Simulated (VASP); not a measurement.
Input of a VASP 6.6.1 run:

INCAR

```
PREC = Accurate
ENCUT = 600
EDIFF = 1E-6
ISMEAR = 0
SIGMA = 0.2
LREAL = F
LASPH = T
NELM = 200
ALGO = Normal
ISIF = 2
LWAVE = F
LCHARG = F
ISPIN = 2
MAGMOM = 0 0 0 0 0 1.73 1.73 1.73
LORBIT = 11
LMAXMIX = 4
GGA = PE
NBANDS = 44
GGA_COMPAT = F
```

File KPOINTS:

```
Automatic mesh
0
Gamma
  4 4 4
```

The input POSCAR:

```
Na5Os3
1.0
   -3.3713094996      3.3713094996      3.3713094996
    3.3713094996     -3.3713094996      3.3713094996
    3.3713094996      3.3713094996     -3.3713094996
Na Os
5 3
Direct
    0.0000000000      0.0000000000      0.0000000000
    1.0000000000      1.0000000000      0.5000000000
    0.0000000000      0.5000000000      1.0000000000
    0.5000000000      0.0000000000      0.0000000000
    0.5000000000      0.5000000000      0.5000000000
    0.0000000000      0.5000000000      0.5000000000
    0.5000000000      0.5000000000      0.0000000000
    0.5000000000      0.0000000000      0.5000000000
```

Potentials or basis: VASP PAW PBE potentials, release 64 (Na_pv, Os).

The run is started by

```bash
$ cat potpaw_PBE.64/Na_pv/POTCAR potpaw_PBE.64/Os/POTCAR > POTCAR
$ mpirun -np 1 vasp_std > vasp.out
```

(1) What does it give for the site moments?

(2) Predict the pressure.

(3) What does it give for the net moment?

Results:

(1) Na -0.02, -0.01 (each value once); Os +1.80 μB.

(2) 0.4 GPa.

(3) 5.58 μB per cell.

Timing: the PBE single point behind this (8 atoms in its input) took 3.8 min on one MPI rank of Intel Xeon 8259CL. The host was shared with other jobs, which can slow a run.
